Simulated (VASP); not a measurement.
# I (Im-3m) in VASP: notebook

Runs on I. Level: LDA. Tasks: relaxation of cell and atoms, single point.

Everything below comes from runs of VASP 6.6.1. Logs are shortened: lines on timing, memory, paths and dates and some standing lists are left out, and cuts for length are marked.

## Step 1: The cell of the first run

The structure is cubic, space group Im-3m (No. 229). The conventional cell has a = 3.500 Å, b = 3.500 Å, c = 3.500 Å, α = 90.00°, β = 90.00°, γ = 90.00°. I (site symmetry m-3m) has 14 I at 3.03 to 3.50 Å within 4.0 Å.

## Step 2: Relaxation of cell and atoms, LDA, target pressure 35 GPa, at which the enthalpy is minimised

Contents of INCAR:

```
PREC = Accurate ; ENCUT = 600
EDIFF = 1E-6 ; ISMEAR = -1
SIGMA = 0.05 ; LREAL = False
LASPH = True ; NELM = 80
ALGO = Normal ; ISIF = 3
LWAVE = False ; LCHARG = False
IBRION = 2 ; NSW = 60
EDIFFG = -0.005 ; PSTRESS = 350.0
```

Contents of KPOINTS:

```
Automatic mesh
0
Gamma
  15 15 15
```

Contents of POSCAR:

```
I
1.0
   -1.7502226153      1.7502226153      1.7502226153
    1.7502226153     -1.7502226153      1.7502226153
    1.7502226153      1.7502226153     -1.7502226153
I
1
Direct
    0.0000000000      0.0000000000      0.0000000000
```

Potentials or basis: VASP PAW LDA potentials, release 64 (I).

Started as:

```bash
$ cat potpaw_LDA.64/I/POTCAR > POTCAR
$ mpirun -np 1 vasp_std > vasp.out
```

OUTCAR:

```text
PREC = Accurate
   ENCUT = 600
   EDIFF = 1E-6
   ISMEAR = -1
   LREAL = False
   LASPH = True
   NELM = 80
   ISIF = 3
   IBRION = 2
   NSW = 60
   EDIFFG = -0.005
   PSTRESS = 350.0

 ion  position               nearest neighbor table
   1  0.000  0.000  0.000-

  LATTYP: Found a body centered cubic cell.
 ALAT       =     3.5004452306

  Lattice vectors:

 A1 = (  -1.7502226153,   1.7502226153,   1.7502226153)
 A2 = (   1.7502226153,  -1.7502226153,   1.7502226153)
 A3 = (   1.7502226153,   1.7502226153,  -1.7502226153)

Analysis of symmetry for initial positions (statically):
=====================================================================
 Subroutine PRICEL returns:
 Original cell was already a primitive cell.

 Routine SETGRP: Setting up the symmetry group for a
 body centered cubic supercell.

 Subroutine GETGRP returns: Found 48 space group operations
 (whereof 48 operations were pure point group operations)
 out of a pool of 48 trial point group operations.

The static configuration has the point symmetry O_h .

Analysis of symmetry for dynamics (positions and initial velocities):
=====================================================================
 Subroutine PRICEL returns:
 Original cell was already a primitive cell.

 Routine SETGRP: Setting up the symmetry group for a
 body centered cubic supercell.

 Subroutine GETGRP returns: Found 48 space group operations
 (whereof 48 operations were pure point group operations)
 out of a pool of 48 trial point group operations.

The dynamic configuration has the point symmetry O_h .

 Subroutine INISYM returns: Found 48 space group operations
 (whereof 48 operations are pure point group operations),
 and found     1 'primitive' translations

----------------------------------------------------------------------------------------

                                     Primitive cell

  volume of cell :      21.4457

  direct lattice vectors                    reciprocal lattice vectors
    -1.750222615  1.750222615  1.750222615     0.000000000  0.285677945  0.285677945
     1.750222615 -1.750222615  1.750222615     0.285677945  0.000000000  0.285677945
     1.750222615  1.750222615 -1.750222615     0.285677945  0.285677945  0.000000000

  length of vectors
     3.031474494  3.031474494  3.031474494     0.404009624  0.404009624  0.404009624

  position of ions in fractional coordinates (direct lattice)
     0.000000000  0.000000000  0.000000000

  ion indices of the primitive-cell ions
   primitive index   ion index
                 1           1

----------------------------------------------------------------------------------------

 KPOINTS: Automatic mesh

Automatic generation of k-mesh.
 Grid dimensions read from file:
 generate k-points for:   15   15   15

 Generating k-lattice:

  Cartesian coordinates                     Fractional coordinates (reciprocal lattice)
     0.000000000  0.019045196  0.019045196     0.066666667  0.000000000  0.000000000
     0.019045196  0.000000000  0.019045196     0.000000000  0.066666667  0.000000000
     0.019045196  0.019045196  0.000000000     0.000000000  0.000000000  0.066666667

  Length of vectors
     0.026933975  0.026933975  0.026933975

  Shift w.r.t. Gamma in fractional coordinates (k-lattice)
     0.000000000  0.000000000  0.000000000

 Subroutine IBZKPT returns following result:
 ===========================================

 Found    120 irreducible k-points:

 Following reciprocal coordinates:
            Coordinates               Weight
  0.000000  0.000000  0.000000      1.000000
  0.066667  0.000000  0.000000     12.000000
  0.133333  0.000000  0.000000     12.000000
  0.200000  0.000000  0.000000     12.000000
  0.266667  0.000000  0.000000     12.000000
  0.333333  0.000000  0.000000     12.000000
[... 16 lines left out ...]
  0.333333  0.200000  0.000000     48.000000
  0.400000  0.200000  0.000000     24.000000
 [... further k-points ...]
   k-points           NKPTS =    120   k-points in BZ     NKDIM =    120   number of bands    NBANDS=      7
   number of dos      NEDOS =    301   number of ions     NIONS =      1
   total plane-waves  NPLWV =  13824
   dimension x,y,z NGX =    24 NGY =   24 NGZ =   24
   dimension x,y,z NGXF=    48 NGYF=   48 NGZF=   48
   ions per type =               1
   NGX,Y,Z   is equivalent  to a cutoff of  13.16, 13.16, 13.16 a.u.
   NGXF,Y,Z  is equivalent  to a cutoff of  26.32, 26.32, 26.32 a.u.
 SYSTEM =  unknown system
   PREC   = accura    normal or accurate (medium, high low for compatibility)
   ISTART =      0    job   : 0-new  1-cont  2-samecut
   ICHARG =      2    charge: 1-file 2-atom 10-const
   ISPIN  =      1    spin polarized calculation?
   LNONCOLLINEAR =      F non collinear calculations
   LSORBIT =      F    spin-orbit coupling
   LASPH  =      T    aspherical Exc in radial PAW
   ENCUT  =  600.0 eV  44.10 Ry    6.64 a.u.   6.05  6.05  6.05*2*pi/ulx,y,z
   NELM   =     80;   NELMIN=  2; NELMDL= -5     # of ELM steps
   EDIFF  = 0.1E-05   stopping-criterion for ELM
   LREAL  =      F    real-space projection
   EDIFFG = -.5E-02   stopping-criterion for IOM
   NSW    =     60    number of steps for IOM
   IBRION =      2    ionic relax: 0-MD 1-quasi-New 2-CG
   NFREE  =      1    steps in history (QN), initial steepest desc. (CG)
   ISIF   =      3    stress and relaxation
   ISYM   =      2    0-nonsym 1-usesym 2-fastsym
   POTIM  = 0.5000    time-step for ionic-motion
   TEBEG  =    0.0;   TEEND  =   0.0 temperature during run
   PSTRESS=  350.0 pullay stress
   NELECT =       7.0000    total number of electrons
   NUPDOWN=      -1.0000    fix difference up-down
   EMIN   =  10.00;   EMAX   =-10.00  energy-range for DOS
   EFERMI =   0.00;   METHOD = LEGACY
   ISMEAR =    -1;   SIGMA  =   0.05  broadening in eV -4-tet -1-fermi 0-gaus
   EFERMI_NEDOS =   21; number of points for ismear=-14 and -15
   IALGO  =     38    algorithm
   IMIX   =      4    mixing-type and parameters
     AMIX     =   0.40;   BMIX     =  1.00
     AMIX_MAG =   1.60;   BMIX_MAG =  1.00
  volume/ion in A,a.u.               =      21.45       144.72
  Fermi-wavevector in a.u.,A,eV,Ry     =   1.127182  2.130066 17.286750  1.270540
  Thomas-Fermi vector in A             =   2.263868
   LORBIT       =      0    0 simple, 1 ext, 2 COOP (PROOUT), +10 PAW based schemes
   GGA     = CA    functional components
   LHFCALC =     F    Hartree Fock is set to
   AEXX    =    0.0000 exact exchange contribution
   IVDW    =     0    specifies the selected vdW correction
   LEPSILON=     F    determine dielectric tensor
   LRPA    =     F    only Hartree local field effects (RPA)
 conjugate gradient relaxation of ions
 non-spin polarized calculation
  energy-cutoff  :      600.00
  volume of cell :       21.45
 maximum number of plane-waves:       727
   NGX = 13   NGY = 13   NGZ = 13

--------------------------------------- Ionic step        1  -------------------------------------------

 number of electron       7.0000000 magnetization

 Free energy of the ion-electron system (eV)
  ---------------------------------------------------
  ext. energy  EPLUGINS =         0.00000000
  ---------------------------------------------------
  free energy    TOTEN  =        -0.83823440 eV

  energy without entropy =       -0.83198582  energy(sigma->0) =       -0.83511011

------------------------ aborting loop because EDIFF is reached ----------------------------------------

  FORCE on cell =-STRESS in cart. coord.  units (eV):
  Direction    XX          YY          ZZ          XY          YZ          ZX
  --------------------------------------------------------------------------------------
  -------------------------------------------------------------------------------------
  Total        5.2460914      5.2460914      5.2460914      0.0000000     -0.0000000      0.0000000
  in kB      391.9282536    391.9282536    391.9282536      0.0000000     -0.0000000      0.0000000
  external PRESSURE =      41.9282536 kB  Pullay stress =     350.0000000 kB

 VOLUME and BASIS-vectors are now :
 -----------------------------------------------------------------------------
  energy-cutoff  :      600.00
  volume of cell :       21.45
      direct lattice vectors                 reciprocal lattice vectors
    -1.750222615  1.750222615  1.750222615     0.000000000  0.285677945  0.285677945
     1.750222615 -1.750222615  1.750222615     0.285677945  0.000000000  0.285677945
     1.750222615  1.750222615 -1.750222615     0.285677945  0.285677945  0.000000000
[... 81 lines left out ...]
  FREE ENERGIE OF THE ION-ELECTRON SYSTEM (eV)
  ---------------------------------------------------
  free  energy   TOTEN  =        -0.9539779840 eV

  energy  without entropy=       -0.9480391830  energy(sigma->0) =       -0.95100858

  enthalpy is  TOTEN    =         3.8403226013 eV   P V=        4.7943005853

--------------------------------------- Ionic step        4  -------------------------------------------

 number of electron       7.0000001 magnetization

 Free energy of the ion-electron system (eV)
  ---------------------------------------------------
  ext. energy  EPLUGINS =         0.00000000
  ---------------------------------------------------
  free energy    TOTEN  =        -0.95176066 eV

  energy without entropy =       -0.94581569  energy(sigma->0) =       -0.94878818

 E-fermi :  11.9930     XC(G=0): -11.4806

 val. band max:       11.9807304505   @ k =   0.2667   0.2000  -0.0000
 cond. band min:      12.0097013117   @ k =   0.4000   0.1333   0.0000
 fundamental gap:      0.0289708612
 Fermi energy:        11.9929790138

 k-point     1 :       0.0000    0.0000    0.0000
  band No.  band energies     occupation
      1      -5.8504      2.00000
      2      14.2389      0.00000
      3      14.2389      0.00000
      4      14.2389      0.00000
      5      21.8452      0.00000
      6      21.8452      0.00000
      7      21.8452      0.00000

 k-point     2 :       0.0667    0.0000    0.0000
  band No.  band energies     occupation
      1      -5.7502      2.00000
      2      13.5409      0.00000
      3      13.9684      0.00000
      4      14.1820      0.00000
      5      21.2392      0.00000
      6      21.2855      0.00000
      7      22.2706      0.00000
[... 201 lines left out ...]
 k-point    23 :       0.3333    0.2000    0.0000
  band No.  band energies     occupation
      1      -1.8110      2.00000
      2       4.3327      2.00000
      3       7.7046      2.00000
      4      11.7777      1.97336
      5      18.6196      0.00000
      6      21.1815      0.00000
      7      23.7000      0.00000

 k-point    24 :       0.4000    0.2000    0.0000
  band No.  band energies     occupation
      1      -1.4948      2.00000
      2       3.8949      2.00000
      3       7.5301      2.00000
      4      11.7082      1.99330
      5      18.5620      0.00000
      6      21.4697      0.00000
      7      24.0726      0.00000

 [... further k-points ...]

------------------------ aborting loop because EDIFF is reached ----------------------------------------

  FORCE on cell =-STRESS in cart. coord.  units (eV):
  Direction    XX          YY          ZZ          XY          YZ          ZX
  --------------------------------------------------------------------------------------
  -------------------------------------------------------------------------------------
  Total        4.7912702      4.7912702      4.7912702      0.0000000      0.0000000      0.0000000
  in kB      349.9408340    349.9408340    349.9408340      0.0000000      0.0000000      0.0000000
  external PRESSURE =      -0.0591660 kB  Pullay stress =     350.0000000 kB

 VOLUME and BASIS-vectors are now :
 -----------------------------------------------------------------------------
  energy-cutoff  :      600.00
  volume of cell :       21.94
      direct lattice vectors                 reciprocal lattice vectors
    -1.763473256  1.763473256  1.763473256     0.000000000  0.283531377  0.283531377
     1.763473256 -1.763473256  1.763473256     0.283531377  0.000000000  0.283531377
     1.763473256  1.763473256 -1.763473256     0.283531377  0.283531377  0.000000000

 POSITION                                       TOTAL-FORCE (eV/Angst)
 -----------------------------------------------------------------------------------
      0.00000     -0.00000      0.00000        -0.000000      0.000000      0.000000
 -----------------------------------------------------------------------------------
    total drift:                                0.000000     -0.000000     -0.000000

  FREE ENERGIE OF THE ION-ELECTRON SYSTEM (eV)
  ---------------------------------------------------
  free  energy   TOTEN  =        -0.9517606589 eV

  energy  without entropy=       -0.9458156939  energy(sigma->0) =       -0.94878818

  enthalpy is  TOTEN    =         3.8403196399 eV   P V=        4.7920802989

 reached required accuracy - stopping structural energy minimisation
```

It took 19 s on 1 thread of Intel Xeon Platinum 8559C (Emerald Rapids), shared host; peak memory 0.15 GiB.

Results:

```
Free energy                                                : -0.9518 eV
Relaxed volume                                             : 21.94 Å³/atom
Relaxed cell                                               : a = 3.054 Å, b = 3.054 Å, c = 3.054 Å, α = 109.47°, β = 109.47°, γ = 109.47°
Space group after relaxing (to 0.1 Å)                      : Im-3m (No. 229)
Energy change on relaxing (the run minimises the enthalpy) : -113.5 meV/atom
Ionic steps                                                : 4
Pressure after relaxing                                    : 35.0 GPa
Band gap on the k mesh                                     : zero (an odd number of electrons rules out a gap without spin polarisation)
```

Step by step:
```
step  energy change (eV)  largest force (eV/Å)  pressure (GPa)  volume (Å³)
   1              0.0000                0.0000           39.19        21.45
   2             -0.3578                0.0000           25.67        23.24
   3             -0.1157                0.0000           34.92        21.95
   4             -0.1135                0.0000           34.99        21.94
```

Final structure:
```
I
1.0
    -1.76347    1.76347    1.76347
     1.76347   -1.76347    1.76347
     1.76347    1.76347   -1.76347
I
1
Direct
  0.00000 0.00000 0.00000
```

Caveat: the cell is relaxed towards a set pressure, so the run minimises the enthalpy, not the energy; spin-orbit coupling is left out, which moves the levels of the heavy elements; an odd number of electrons without spin polarisation forces a metal; a magnetic or distorted state may lie lower.

## Step 3: Single point, LDA

This run uses another cell than the first one, of 21.93 Å³/atom.

Contents of INCAR:

```
SYSTEM = I
ALGO = Normal
EDIFF = 1E-6
ENCUT = 520
GGA = CA
ISIF = 2
ISMEAR = -1
LASPH = .TRUE.
LCHARG = .TRUE.
LELF = .TRUE.
LREAL = .FALSE.
LVHAR = .TRUE.
LWAVE = .FALSE.
NBANDS = 10
NELM = 80
PREC = Accurate
SIGMA = 0.05
```

Contents of KPOINTS:

```
k-points
0
G
  15 15 15
  0 0 0
```

Contents of POSCAR:

```
I
1.0
   -1.7633528282      1.7633528282      1.7633528282
    1.7633528282     -1.7633528282      1.7633528282
    1.7633528282      1.7633528282     -1.7633528282
I
1
Direct
    0.0000000000      0.0000000000      0.0000000000
```

Potentials or basis: VASP PAW LDA potentials, release 64 (I).

Started as:

```bash
$ cat potpaw_LDA.64/I/POTCAR > POTCAR
$ mpirun -np 1 vasp_std > vasp.out
```

Run time: 7.8 s. Hardware: 1 thread of Intel Xeon 8481C, shared host; peak memory 0.14 GiB.

The run converged. Its results:

| Property | Result |
| --- | --- |
| Free energy | -0.9508 eV |
| Pressure | 35.0 GPa |
| Band gap on the k mesh | zero (an odd number of electrons rules out a gap without spin polarisation) |

Levels at points of the mesh, in eV from the Fermi level:
```csv
k point,band 2,band 3,band 4,band 5,band 6,band 7
"(0.00, 0.00, 0.00)",2.25,2.25,2.25,9.85,9.85,9.85
```

Caveat: the cell stands under pressure; spin-orbit coupling is left out, which moves the levels of the heavy elements; an odd number of electrons without spin polarisation forces a metal; a magnetic or distorted state may lie lower.

## Step 4: Relaxation of cell and atoms, LDA, target pressure 35 GPa, at which the enthalpy is minimised

This run uses another cell than the first one, of 21.93 Å³/atom.

Contents of INCAR:

```
SYSTEM = I
  ALGO = Normal
  EDIFF = 1E-6
  EDIFFG = -0.005
  ENCUT = 600
  GGA = CA
  IBRION = 2
  ISIF = 3
  ISMEAR = -1
  LASPH = .TRUE.
  LCHARG = .FALSE.
  LREAL = .FALSE.
  LWAVE = .FALSE.
  NELM = 100
  NSW = 32
  PREC = Accurate
  PSTRESS = 350.0
  SIGMA = 0.05
```

KPOINTS is that of step 3.

POSCAR is that of step 3.

Started as:

```bash
$ cat potpaw_LDA.64/I/POTCAR > POTCAR
$ mpirun -np 1 vasp_std > vasp.out
```

It took 15 s on 1 thread of Intel Xeon 8481C, shared host; peak memory 0.14 GiB.

It converged, with:

| Quantity | Value |
| --- | --- |
| Free energy | -0.9520 eV |
| Relaxed volume | 21.94 Å³/atom |
| Relaxed cell | a = 3.054 Å, b = 3.054 Å, c = 3.054 Å, α = 109.47°, β = 109.47°, γ = 109.47° |
| Space group after relaxing (to 0.1 Å) | Im-3m (No. 229) |
| Energy change on relaxing (the run minimises the enthalpy) | -1.2 meV/atom |
| Ionic steps | 3 |
| Pressure after relaxing | 35.0 GPa |
| Band gap on the k mesh | zero (an odd number of electrons rules out a gap without spin polarisation) |

Step by step:
| step | energy change (eV) | largest force (eV/Å) | pressure (GPa) | volume (Å³) |
| --- | --- | --- | --- | --- |
| 1 | 0.0000 | 0.0000 | 35.05 | 21.93 |
| 2 | -0.0045 | 0.0000 | 34.87 | 21.95 |
| 3 | -0.0012 | 0.0000 | 34.99 | 21.94 |

Final structure:
```
CELL_PARAMETERS angstrom
-1.76350 1.76350 1.76350
1.76350 -1.76350 1.76350
1.76350 1.76350 -1.76350
ATOMIC_POSITIONS crystal
I 0.00000 0.00000 0.00000
```

Levels at points of the mesh, in eV from the Fermi level:
```tsv
k point	band 2	band 3	band 4	band 5	band 6	band 7
(0.00, 0.00, 0.00)	2.25	2.25	2.25	9.85	9.85	9.85
```

Caveat: the cell is relaxed towards a set pressure, so the run minimises the enthalpy, not the energy; spin-orbit coupling is left out, which moves the levels of the heavy elements; an odd number of electrons without spin polarisation forces a metal; a magnetic or distorted state may lie lower.

## Step 5: The runs side by side

```tsv
task	cell	cutoff (eV)	gap on the mesh (eV)	pressure (GPa)
relaxation of cell and atoms	relaxed to 35 GPa from a = 3.031 Å, angles 109.5°, 1 atom	600	none	35.0
single point	a = 3.054 Å, angles 109.5°, 1 atom	520	none	35.0
relaxation of cell and atoms	relaxed to 35 GPa from a = 3.054 Å, angles 109.5°, 1 atom	600	none	35.0
```

Alike in all rows: level LDA; potentials or basis VASP PAW LDA potentials, release 64 (I); no spin polarisation; k mesh 15 × 15 × 15; smearing fermi-dirac 0.05 eV.

Caveats: spin-orbit coupling is left out, which moves the levels of the heavy elements; an odd number of electrons without spin polarisation forces a metal; a magnetic or distorted state may lie lower; the cell is relaxed towards a set pressure, so the run minimises the enthalpy, not the energy (at least some runs); the cell stands under pressure (at least some runs).

Absolute energies hang on the potentials; compare differences alone.

The gap in the log of VASP goes by the Fermi energy; the results here count the filled bands.